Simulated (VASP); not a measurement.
# MgO (I4/mmm) in VASP: further runs

MgO is run at these levels: PBEsol; tasks: single point.

Program: VASP 6.6.1. These are calculated values, not measurements. Logs are shortened: lines on timing, memory, paths and dates and some standing lists are left out, and cuts for length are marked.

## Step 1: The cell of the first run

It takes space group I4/mmm (No. 139, tetragonal). The conventional cell has a = 2.950 Å, b = 2.950 Å, c = 4.242 Å, α = 90.00°, β = 90.00°, γ = 90.00°. Within 2.8 Å of Mg (site symmetry 4/mmm) lie 6 O at 2.09 to 2.12 Å. O (site symmetry 4/mmm) has 6 Mg at 2.09 to 2.12 Å within 2.8 Å.

## Step 2: Single point, PBEsol (strained cell)

INCAR

```
PREC = Accurate ; ENCUT = 600
EDIFF = 1E-6 ; ISMEAR = 0
SIGMA = 0.02 ; LREAL = False
LASPH = True ; NELM = 120
ALGO = Normal ; ISIF = 2
LWAVE = False ; LCHARG = True
GGA = PS ; LELF = True
LVHAR = True ; NBANDS = 11
GGA_COMPAT = False
```

KPOINTS

```
Automatic mesh
0
Gamma
  8 8 8
```

POSCAR

```
MgO
1.0
    0.0000000000      2.0863042994      2.1207675833
    2.0863042994      0.0000000000      2.1207675833
    2.0863042994      2.0863042994      0.0000000000
Mg O
1 1
Direct
    0.0000000000      0.0000000000      0.0000000000
    0.5000000000      0.5000000000      0.5000000000
```

Potentials or basis: VASP PAW PBE potentials, release 64 (Mg, O).

Command:

```console
$ cat potpaw_PBE.64/Mg/POTCAR potpaw_PBE.64/O/POTCAR > POTCAR
$ mpirun -np 1 vasp_std > vasp.out
```

OUTCAR:

```text
PREC = Accurate
   ENCUT = 600
   EDIFF = 1E-6
   ISMEAR = 0
   LREAL = False
   LASPH = True
   NELM = 120
   ISIF = 2
   GGA = PS

 ion  position               nearest neighbor table
   1  0.000  0.000  0.000-   2 2.09   2 2.09   2 2.09   2 2.09   2 2.12   2 2.12
   2  0.500  0.500  0.500-   1 2.09   1 2.09   1 2.09   1 2.09   1 2.12   1 2.12

  LATTYP: Found a body centered tetragonal cell.
 ALAT       =     2.9504798354
 C/A-ratio  =     1.4375747008

  Lattice vectors:

 A1 = (  -2.0863042994,   0.0000000000,   2.1207675833)
 A2 = (   2.0863042994,   0.0000000000,   2.1207675833)
 A3 = (   0.0000000000,   2.0863042994,  -2.1207675833)

Analysis of symmetry for initial positions (statically):
=====================================================================
 Subroutine PRICEL returns:
 Original cell was already a primitive cell.

 Routine SETGRP: Setting up the symmetry group for a
 body centered tetragonal supercell.

 Subroutine GETGRP returns: Found 16 space group operations
 (whereof 16 operations were pure point group operations)
 out of a pool of 16 trial point group operations.

The static configuration has the point symmetry D_4h.

Analysis of symmetry for dynamics (positions and initial velocities):
=====================================================================
 Subroutine PRICEL returns:
 Original cell was already a primitive cell.

 Routine SETGRP: Setting up the symmetry group for a
 body centered tetragonal supercell.

 Subroutine GETGRP returns: Found 16 space group operations
 (whereof 16 operations were pure point group operations)
 out of a pool of 16 trial point group operations.

The dynamic configuration has the point symmetry D_4h.

 Subroutine INISYM returns: Found 16 space group operations
 (whereof 16 operations are pure point group operations),
 and found     1 'primitive' translations

----------------------------------------------------------------------------------------

                                     Primitive cell

  volume of cell :      18.4620

  direct lattice vectors                    reciprocal lattice vectors
     0.000000000  2.086304299  2.120767583    -0.239658232  0.239658232  0.235763694
     2.086304299  0.000000000  2.120767583     0.239658232 -0.239658232  0.235763694
     2.086304299  2.086304299  0.000000000     0.239658232  0.239658232 -0.235763694

  length of vectors
     2.974948869  2.974948869  2.950479835     0.412863968  0.412863968  0.412863968
[... 81 lines left out ...]
   EDIFF  = 0.1E-05   stopping-criterion for ELM
   LREAL  =      F    real-space projection
[... 7 lines left out ...]
   TEBEG  =    0.0;   TEEND  =   0.0 temperature during run
   PSTRESS=    0.0 pullay stress
   NELECT =       8.0000    total number of electrons
   NUPDOWN=      -1.0000    fix difference up-down
   EMIN   =  10.00;   EMAX   =-10.00  energy-range for DOS
   EFERMI =   0.00;   METHOD = LEGACY
   ISMEAR =     0;   SIGMA  =   0.02  broadening in eV -4-tet -1-fermi 0-gaus
   EFERMI_NEDOS =   21; number of points for ismear=-14 and -15
   IALGO  =     38    algorithm
   IMIX   =      4    mixing-type and parameters
     AMIX     =   0.40;   BMIX     =  1.00
     AMIX_MAG =   1.60;   BMIX_MAG =  1.00
  volume/ion in A,a.u.               =       9.23        62.29
  Fermi-wavevector in a.u.,A,eV,Ry     =   1.238831  2.341051 20.880889  1.534702
  Thomas-Fermi vector in A             =   2.373340
   LORBIT       =      0    0 simple, 1 ext, 2 COOP (PROOUT), +10 PAW based schemes
   GGA     = PS    functional components
   LHFCALC =     F    Hartree Fock is set to
   AEXX    =    0.0000 exact exchange contribution
   IVDW    =     0    specifies the selected vdW correction
   LEPSILON=     F    determine dielectric tensor
   LRPA    =     F    only Hartree local field effects (RPA)
 non-spin polarized calculation
 Gauss-broadening in eV      SIGMA  =   0.02
  energy-cutoff  :      600.00
  volume of cell :       18.46
 maximum number of plane-waves:       636
   NGX = 11   NGY = 11   NGZ = 11

 number of electron       8.0000004 magnetization

 Free energy of the ion-electron system (eV)
  ---------------------------------------------------
  ext. energy  EPLUGINS =         0.00000000
  ---------------------------------------------------
  free energy    TOTEN  =       -12.51201396 eV

  energy without entropy =      -12.51201396  energy(sigma->0) =      -12.51201396

 E-fermi :   3.2963     XC(G=0): -11.3670

 val. band max:        3.1767801360   @ k =   0.0000   0.0000   0.0000
 cond. band min:       7.9034980709   @ k =   0.0000   0.0000   0.0000
 fundamental gap:      4.7267179349
 Fermi energy:         3.2962585351

 k-point     1 :       0.0000    0.0000    0.0000
  band No.  band energies     occupation
      1     -14.1128      2.00000
      2       3.1430      2.00000
      3       3.1430      2.00000
      4       3.1768      2.00000
      5       7.9035      0.00000
      6      18.7402      0.00000
      7      18.9165      0.00000
      8      18.9165      0.00000
      9      22.7317      0.00000
     10      24.3614      0.00000
     11      24.8980      0.00000
[... 309 lines left out ...]
 k-point    24 :       0.3750    0.0000    0.1250
  band No.  band energies     occupation
      1     -13.0580      2.00000
      2      -0.5323      2.00000
      3       2.2789      2.00000
      4       2.4266      2.00000
      5      11.4266      0.00000
      6      14.9978      0.00000
      7      18.6366      0.00000
      8      19.9742      0.00000
      9      22.4762      0.00000
     10      25.6158      0.00000
     11      26.7070      0.00000

 [... further k-points ...]

------------------------ aborting loop because EDIFF is reached ----------------------------------------

  FORCE on cell =-STRESS in cart. coord.  units (eV):
  Direction    XX          YY          ZZ          XY          YZ          ZX
  --------------------------------------------------------------------------------------
  -------------------------------------------------------------------------------------
  Total        0.3121933      0.3121933     -0.0920709      0.0000000      0.0000000      0.0000000
  in kB       27.0929166     27.0929166     -7.9901419      0.0000000      0.0000000      0.0000000
  external PRESSURE =      15.3985638 kB  Pullay stress =       0.0000000 kB

 VOLUME and BASIS-vectors are now :
 -----------------------------------------------------------------------------
  energy-cutoff  :      600.00
  volume of cell :       18.46
      direct lattice vectors                 reciprocal lattice vectors
     0.000000000  2.086304299  2.120767583    -0.239658232  0.239658232  0.235763694
     2.086304299  0.000000000  2.120767583     0.239658232 -0.239658232  0.235763694
     2.086304299  2.086304299  0.000000000     0.239658232  0.239658232 -0.235763694

 POSITION                                       TOTAL-FORCE (eV/Angst)
 -----------------------------------------------------------------------------------
      0.00000      0.00000      0.00000         0.000000     -0.000000      0.000000
      2.08630      2.08630      2.12077        -0.000000      0.000000     -0.000000
 -----------------------------------------------------------------------------------
    total drift:                               -0.000000     -0.000000      0.000000

  FREE ENERGIE OF THE ION-ELECTRON SYSTEM (eV)
  ---------------------------------------------------
  free  energy   TOTEN  =       -12.5120139621 eV

  energy  without entropy=      -12.5120139621  energy(sigma->0) =      -12.51201396
```

OSZICAR:

```text
N       E                     dE             d eps       ncg     rms          rms(c)
DAV:   1     0.160046622733E+02    0.16005E+02   -0.50209E+03  1522   0.729E+02
DAV:   2    -0.133197216572E+02   -0.29324E+02   -0.27752E+02  1494   0.144E+02
DAV:   3    -0.138990911717E+02   -0.57937E+00   -0.57900E+00  1556   0.179E+01
DAV:   4    -0.139005172317E+02   -0.14261E-02   -0.14260E-02  1445   0.988E-01
DAV:   5    -0.139005220352E+02   -0.48034E-05   -0.48034E-05  1541   0.565E-02    0.668E+00
DAV:   6    -0.125483895604E+02    0.13521E+01   -0.75548E+00  1331   0.151E+01    0.218E+00
DAV:   7    -0.125256981617E+02    0.22691E-01   -0.46478E-02  1442   0.204E+00    0.130E+00
DAV:   8    -0.125123637721E+02    0.13334E-01   -0.23021E-02  1358   0.174E+00    0.217E-01
DAV:   9    -0.125120922411E+02    0.27153E-03   -0.33305E-04  1475   0.130E-01    0.137E-01
DAV:  10    -0.125120120421E+02    0.80199E-04   -0.41525E-04  1454   0.156E-01    0.497E-03
DAV:  11    -0.125120134745E+02   -0.14324E-05   -0.38865E-06  1418   0.144E-02    0.327E-03
DAV:  12    -0.125120139621E+02   -0.48755E-06   -0.79526E-08   748   0.310E-03
   1 F= -.12512014E+02 E0= -.12512014E+02  d E =-.698563E-20
```

stdout:

```text
POSCAR found type information on POSCAR MgO
 POSCAR found :  2 types and       2 ions
 scaLAPACK will be used
 -----------------------------------------------------------------------------
|                                                                             |
|                                                                             |
|     You enforced a specific xc type in the INCAR file but a different       |
|     I HOPE YOU KNOW WHAT YOU ARE DOING!                                     |
|                                                                             |
 -----------------------------------------------------------------------------

 LDA part: xc-table for (Slater+PW92), standard interpolation
 POSCAR, INCAR and KPOINTS ok, starting setup
 FFT: planning ... GRIDC
 FFT: planning ... GRID_SOFT
 FFT: planning ... GRID
 WAVECAR not read
 entering main loop
```

Wall time 8.5 s (1 thread of Intel Xeon (Emerald Rapids), shared host); peak memory 0.15 GiB.

Results:

| Quantity | Value |
| --- | --- |
| Free energy | -12.5120 eV |
| Pressure | 1.5 GPa |
| Band gap on the k mesh | 4.73 eV |

Caveat: the cell differs from its parent crystal (strained cell); the PAW data sets were made with another functional, which shifts forces and pressure a little.

## Step 3: Single point, PBEsol (strained cell)

INCAR

```
SYSTEM = MgO
ALGO     = Normal         ! electronic algorithm
EDIFF    = 1E-6           ! SCF threshold, eV
ENCUT    = 600            ! plane-wave cutoff, eV
GGA      = PS             ! functional
GGA_COMPAT= .FALSE.      
ISIF     = 2              ! what is computed and relaxed
ISMEAR   = 0              ! smearing method
LASPH    = .TRUE.         ! aspherical terms in the spheres
LCHARG   = .FALSE.        ! write CHGCAR
LREAL    = .FALSE.        ! projectors in reciprocal space
LWAVE    = .FALSE.        ! write WAVECAR
NBANDS   = 11             ! bands
NELM     = 120            ! most SCF steps
PREC     = Accurate       ! precision mode
SIGMA    = 0.02           ! smearing width, eV
```

KPOINTS

```
k-points
0
G
  8 8 8
  0 0 0
```

POSCAR

```
MgO
1.0
    0.0000000000      2.0863042994      2.1214144402
    2.0863042994      0.0000000000      2.1214144402
    2.0863042994      2.0863042994      0.0000000000
Mg O
1 1
Direct
    0.0000000000      0.0000000000      0.0000000000
    0.5000000000      0.5000000000      0.5000000000
```

Potentials or basis: VASP PAW PBE potentials, release 64 (Mg, O).

Command:

```console
$ cat potpaw_PBE.64/Mg/POTCAR potpaw_PBE.64/O/POTCAR > POTCAR
$ mpirun -np 1 vasp_std > vasp.out
```

OUTCAR:

```text
SYSTEM = MgO
   EDIFF = 1E-6
   ENCUT = 600
   GGA = PS
   ISIF = 2
   ISMEAR = 0
   LASPH = .TRUE.
   LREAL = .FALSE.
   NELM = 120
   PREC = Accurate

 ion  position               nearest neighbor table
   1  0.000  0.000  0.000-   2 2.09   2 2.09   2 2.09   2 2.09   2 2.12   2 2.12
   2  0.500  0.500  0.500-   1 2.09   1 2.09   1 2.09   1 2.09   1 2.12   1 2.12

  LATTYP: Found a body centered tetragonal cell.
 ALAT       =     2.9504798354
 C/A-ratio  =     1.4380131765

  Lattice vectors:

 A1 = (  -2.0863042994,   0.0000000000,   2.1214144402)
 A2 = (   2.0863042994,   0.0000000000,   2.1214144402)
 A3 = (   0.0000000000,   2.0863042994,  -2.1214144402)

Analysis of symmetry for initial positions (statically):
=====================================================================
 Subroutine PRICEL returns:
 Original cell was already a primitive cell.

 Routine SETGRP: Setting up the symmetry group for a
 body centered tetragonal supercell.

 Subroutine GETGRP returns: Found 16 space group operations
 (whereof 16 operations were pure point group operations)
 out of a pool of 16 trial point group operations.

The static configuration has the point symmetry D_4h.
[... 172 lines left out ...]
      3       3.1405      2.00000
      4       3.1748      2.00000
      5       7.8981      0.00000
      6      18.7341      0.00000
      7      18.9137      0.00000
      8      18.9137      0.00000
      9      22.7270      0.00000
     10      24.3514      0.00000
     11      24.8978      0.00000
[... 309 lines left out ...]
 k-point    24 :       0.3750    0.0000    0.1250
  band No.  band energies     occupation
      1     -13.0593      2.00000
      2      -0.5339      2.00000
      3       2.2771      2.00000
      4       2.4244      2.00000
      5      11.4215      0.00000
      6      14.9928      0.00000
      7      18.6326      0.00000
      8      19.9675      0.00000
      9      22.4706      0.00000
     10      25.6089      0.00000
     11      26.7007      0.00000

 [... further k-points ...]

------------------------ aborting loop because EDIFF is reached ----------------------------------------

  FORCE on cell =-STRESS in cart. coord.  units (eV):
  Direction    XX          YY          ZZ          XY          YZ          ZX
  --------------------------------------------------------------------------------------
  -------------------------------------------------------------------------------------
  Total        0.3090779      0.3090779     -0.1018739      0.0000000      0.0000000      0.0000000
  in kB       26.8143786     26.8143786     -8.8381748      0.0000000      0.0000000      0.0000000
  external PRESSURE =      14.9301941 kB  Pullay stress =       0.0000000 kB

 VOLUME and BASIS-vectors are now :
 -----------------------------------------------------------------------------
  energy-cutoff  :      600.00
  volume of cell :       18.47
      direct lattice vectors                 reciprocal lattice vectors
     0.000000000  2.086304299  2.121414440    -0.239658232  0.239658232  0.235691806
     2.086304299  0.000000000  2.121414440     0.239658232 -0.239658232  0.235691806
     2.086304299  2.086304299  0.000000000     0.239658232  0.239658232 -0.235691806

 POSITION                                       TOTAL-FORCE (eV/Angst)
 -----------------------------------------------------------------------------------
      0.00000      0.00000      0.00000        -0.000000      0.000000     -0.000000
      2.08630      2.08630      2.12141         0.000000      0.000000      0.000000
 -----------------------------------------------------------------------------------
    total drift:                               -0.000000     -0.000000      0.000000

  FREE ENERGIE OF THE ION-ELECTRON SYSTEM (eV)
  ---------------------------------------------------
  free  energy   TOTEN  =       -12.5119888412 eV

  energy  without entropy=      -12.5119888412  energy(sigma->0) =      -12.51198884
```

Wall time 12 s (1 thread of Intel Xeon (Emerald Rapids), shared host); peak memory 0.15 GiB.

What came out:

```yaml
Free_energy: -12.5120 eV
Pressure: 1.5 GPa
Band_gap_on_the_k_mesh: 4.72 eV
```

Stress tensor (GPa, compression positive):
```
 2.68  0.00  0.00
 0.00  2.68  0.00
 0.00  0.00 -0.88
```

Caveat: the cell differs from its parent crystal (strained cell); the PAW data sets were made with another functional, which shifts forces and pressure a little.

## Step 4: Single point, PBEsol (strained cell)

INCAR

```
PREC = Accurate
ENCUT = 600
EDIFF = 1E-6
ISMEAR = 0
SIGMA = 0.02
LREAL = F
LASPH = T
NELM = 120
ALGO = Normal
ISIF = 2
LWAVE = F
LCHARG = T
GGA = PS
LELF = T
LVHAR = T
NBANDS = 11
GGA_COMPAT = F
```

KPOINTS

```
Automatic mesh
0
Gamma
  8 8 8
```

POSCAR

```
MgO
1.0
    0.0000000000      2.0863042994      2.1200223487
    2.0863042994      0.0000000000      2.1200223487
    2.0863042994      2.0863042994      0.0000000000
Mg O
1 1
Direct
    0.0000000000      0.0000000000      0.0000000000
    0.5000000000      0.5000000000      0.5000000000
```

Command:

```console
$ cat potpaw_PBE.64/Mg/POTCAR potpaw_PBE.64/O/POTCAR > POTCAR
$ mpirun -np 1 vasp_std > vasp.out
```

Run time: 12 s. Hardware: 1 thread of Intel Xeon (Emerald Rapids), shared host; peak memory 0.15 GiB.

Results (log left out):

* Free energy: -12.5120 eV
* Pressure: 1.6 GPa
* Band gap on the k mesh: 4.73 eV

Stress tensor (GPa, compression positive):
```
 2.74  0.00  0.00
 0.00  2.74  0.00
 0.00  0.00 -0.70
```

Levels at points of the mesh, in eV from the valence-band top:
| k point | band 1 | band 2 | band 3 | band 4 | band 5 | band 6 | band 7 | band 8 |
| --- | --- | --- | --- | --- | --- | --- | --- | --- |
| (0.00, 0.00, 0.00) | -17.29 | -0.03 | -0.03 | 0.00 | 4.73 | 15.57 | 15.74 | 15.74 |
| (0.50, 0.00, 0.00) | -15.95 | -4.76 | -0.72 | -0.68 | 7.80 | 12.62 | 16.11 | 16.47 |
| (0.50, 0.50, 0.00) | -15.71 | -4.26 | -1.36 | -1.36 | 9.03 | 10.01 | 12.94 | 19.13 |
| (0.50, 0.00, 0.50) | -15.66 | -4.20 | -1.48 | -1.38 | 8.86 | 9.98 | 13.15 | 18.79 |

Caveat: the cell differs from its parent crystal (strained cell); the PAW data sets were made with another functional, which shifts forces and pressure a little.

## Step 5: The runs side by side

| cell | gap on the mesh (eV) | pressure (GPa) |
| --- | --- | --- |
| a = 2.975, b = 2.975, c = 2.950 Å, angles 60.3, 60.3, 59.5°, 2 atoms | 4.73 | 1.5 |
| a = 2.975, b = 2.975, c = 2.950 Å, angles 60.3, 60.3, 59.4°, 2 atoms | 4.72 | 1.5 |
| a = 2.974, b = 2.974, c = 2.950 Å, angles 60.3, 60.3, 59.5°, 2 atoms | 4.73 | 1.6 |

Alike in all rows: task single point; level PBEsol; potentials or basis VASP PAW PBE potentials, release 64 (Mg, O); no spin polarisation; k mesh 8 × 8 × 8; cutoff (eV) 600; smearing gaussian 0.02 eV.

Caveats: the PAW data sets were made with another functional, which shifts forces and pressure a little.

Absolute energies hang on the potentials; compare differences alone.
